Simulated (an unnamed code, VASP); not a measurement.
# One calculation of Al2Cu, two programs

The input INCAR:

```
SYSTEM = Al2Cu
PREC     = Accurate       ! precision mode
ENCUT    = 520            ! plane-wave cutoff, eV
EDIFF    = 1E-6           ! SCF threshold, eV
ISMEAR   = 0              ! smearing method
SIGMA    = 0.15           ! smearing width, eV
LREAL    = .FALSE.        ! projectors in reciprocal space
LASPH    = .TRUE.         ! aspherical terms in the spheres
NELM     = 100            ! most SCF steps
ALGO     = Fast           ! electronic algorithm
ISIF     = 2              ! what is computed and relaxed
LWAVE    = .FALSE.        ! write WAVECAR
LCHARG   = .TRUE.         ! write CHGCAR
LELF     = .TRUE.         ! ELF
LVHAR    = .TRUE.       
NBANDS   = 16             ! bands
```

The input KPOINTS:

```
regular mesh
0
G
  10 10 14
  0 0 0
```

Contents of POSCAR:

```
Al2Cu
1.0
    4.2309000000      0.0000000000      0.0000000000
    0.0000000000      4.2309000000      0.0000000000
    0.0000000000      0.0000000000      2.7461000000
Al Cu
2 1
Direct
    0.5000000000      0.0000000000      0.5000000000
    0.0000000000      0.5000000000      0.5000000000
    0.0000000000      0.0000000000      0.0000000000
```

Input for the unnamed code:

```yaml
crystal:
  lattice:
    - [4.2309, 0.0, 0.0]
    - [0.0, 4.2309, 0.0]
    - [0.0, 0.0, 2.7461]
  atoms:
    - { symbol: Al, position: [0.5, 0.0, 0.5] }
    - { symbol: Al, position: [0.0, 0.5, 0.5] }
    - { symbol: Cu, position: [0.0, 0.0, 0.0] }
basis:
  ecutwfc: 520.0
kpoints:
  mp_grid: { grid: [10, 10, 14] }
hamiltonian:
  xc: lda
  pseudopotentials: { kind: paw, paw: { folder: soft_1 } }
scf:
  occupations: { method: gaussian, width: 0.15 }
output:
  forces: true
  stress: true
  eigenvalues: true
```

Alike in both runs: task single point; functional LDA; k mesh 10 × 10 × 14; occupations gaussian, width 0.15 eV; no spin polarisation.

```csv
,VASP,unnamed code
version,VASP 6.6.1,unnamed code
potentials or method,"VASP PAW LDA potentials, release 64 (Al, Cu)","scalar-relativistic, plane waves, PAW"
plane-wave cutoff (eV),520,520
valence electrons in the cell,17,25
```

```csv
,VASP,unnamed code,unnamed code less VASP
gap on the k mesh at the Fermi level (eV),none,none,-
pressure (GPa),-5.0,-5.1,-0.11
"traceless stress, the component that is largest in VASP (GPa)",2.64,2.70,+0.062
```

The unnamed code warns that its potentials were made for another functional, while VASP's fit it. LDA's correlation is that of Perdew and Zunger in VASP and of Perdew and Wang (1992) in the unnamed code. A gap of «none» marks a metal or a gap that the smearing closes. VASP's potentials hold 17 valence electrons a cell and the unnamed code's 25, so a difference there can come from the potentials and not from the codes.

Time and hardware:

|  | unnamed code | VASP |
| --- | --- | --- |
| wall time | 11 s | not given |
| run on | 2 threads | 1 core |
| processor | Arm Neoverse N1 | Intel Xeon 6975P-C (Granite Rapids) |
| launch command | `dft run input.yaml --threads 2 --pin off --max-ram 4096MiB --backend cpu --events-out ev --progress --plain --runs-dir out` | `mpirun -np 1 vasp_std > vasp.out` |

Each run was timed once on a shared host, so it is rough. A time includes anything else that the run computed. The unnamed code was a development build.
